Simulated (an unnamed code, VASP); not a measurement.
**Two plane-wave programs on Hg2SO**

POSCAR

```
Hg2SO
1.0
    4.0283698972      0.0000000000      0.0000000000
    0.0000000000      4.0283698972      0.0000000000
    0.0000000000      0.0000000000      9.8102853832
O Hg S
2 4 2
Direct
    0.5000000000      0.0000000000      0.0944327512
    0.0000000000      0.5000000000      0.9055672488
    0.5000000000      0.5000000000      0.0000000000
    0.0000000000      0.0000000000      0.8015977107
    0.5000000000      0.5000000000      0.5000000000
    0.0000000000      0.0000000000      0.1984022893
    0.5000000000      0.0000000000      0.6512974947
    0.0000000000      0.5000000000      0.3487025053
```

INCAR.step1

```
SYSTEM = Hg2SO
PREC = Accurate ; ENCUT = 660
ISMEAR = -1 ; SIGMA = 0.02
LREAL = .False. ; LASPH = .True.
NELM = 120 ; NBANDS = 46
GGA = PE ; ALGO = Normal
EDIFF = 1E-5 ; LWAVE = .True.
LCHARG = .False. ; GGA_COMPAT = .False.
```

Contents of INCAR.step2:

```
SYSTEM = Hg2SO
PREC = Accurate ; ENCUT = 660
EDIFF = 1E-6 ; ISMEAR = -1
SIGMA = 0.02 ; LREAL = .False.
LASPH = .True. ; NELM = 120
ALGO = Normal ; ISIF = 2
LWAVE = .False. ; LCHARG = .False.
METAGGA = R2SCAN ; LMIXTAU = .True.
NBANDS = 46 ; ISTART = 1
GGA_COMPAT = .False.
```

KPOINTS

```
Automatic mesh
0
Gamma
  6 6 2
  0 0 0
```

Input for the unnamed code:

```yaml
crystal:
  lattice:
    - [4.0283698972, 0.0, 0.0]
    - [0.0, 4.0283698972, 0.0]
    - [0.0, 0.0, 9.8102853832]
  atoms:
    - { symbol: O, position: [0.5, 0.0, 0.0944327512] }
    - { symbol: Hg, position: [0.5, 0.5, 0.0] }
    - { symbol: O, position: [0.0, 0.5, 0.9055672488] }
    - { symbol: Hg, position: [0.0, 0.0, 0.8015977107] }
    - { symbol: S, position: [0.5, 0.0, 0.6512974947] }
    - { symbol: Hg, position: [0.5, 0.5, 0.5] }
    - { symbol: S, position: [0.0, 0.5, 0.3487025053] }
    - { symbol: Hg, position: [0.0, 0.0, 0.1984022893] }
kpoints:
  mp_grid: { grid: [6, 6, 2] }
hamiltonian:
  xc: r2scan
scf:
  occupations: { method: fermi_dirac, width: 0.02 }
  n_extra_bands: 6
output:
  forces: true
  stress: true
  eigenvalues: true
```

Alike in both runs: task single point; functional r2SCAN; k mesh 6 × 6 × 2; occupations fermi-dirac, width 0.02 eV; no spin polarisation.

|  | VASP | unnamed code |
| --- | --- | --- |
| version | VASP 6.6.1 | unnamed code |
| potentials or method | VASP PAW PBE potentials, release 64 (O, Hg, S) | plane waves, PAW |
| plane-wave cutoff (eV) | 660 | 500 |
| valence electrons in the cell | 72 | 104 |

The unnamed code gave:

| Item | Value |
| --- | --- |
| pressure (GPa) | 5.5 |
| rms of the force components (eV/Å) | 0.007 |

Problem. Which values does VASP return?

Solution. Pressure (GPa): 6.4; rms of the force components (eV/Å): 0.020.

VASP's potentials were made for PBE, not for r2SCAN. VASP's potentials hold 72 valence electrons a cell and the unnamed code's 104, so a difference there can come from the potentials and not from the codes.

Neither program's run includes spin-orbit coupling.

Run times:

|  | unnamed code | VASP |
| --- | --- | --- |
| wall time | 17 s | not given |
| run on | 2 threads | 1 core |
| processor | Arm Neoverse V1 | Intel Xeon 6975P-C |
| launch command | `dft run input.yaml --threads 2 --pin off --max-ram 3686MiB --backend cpu --events-out ev --progress --plain --runs-dir out` | `mpirun -np 1 vasp_std > vasp.out` |

Each run was timed once on a host shared with other jobs, which can slow it. A time includes anything else that the run computed. The unnamed code was a development build.
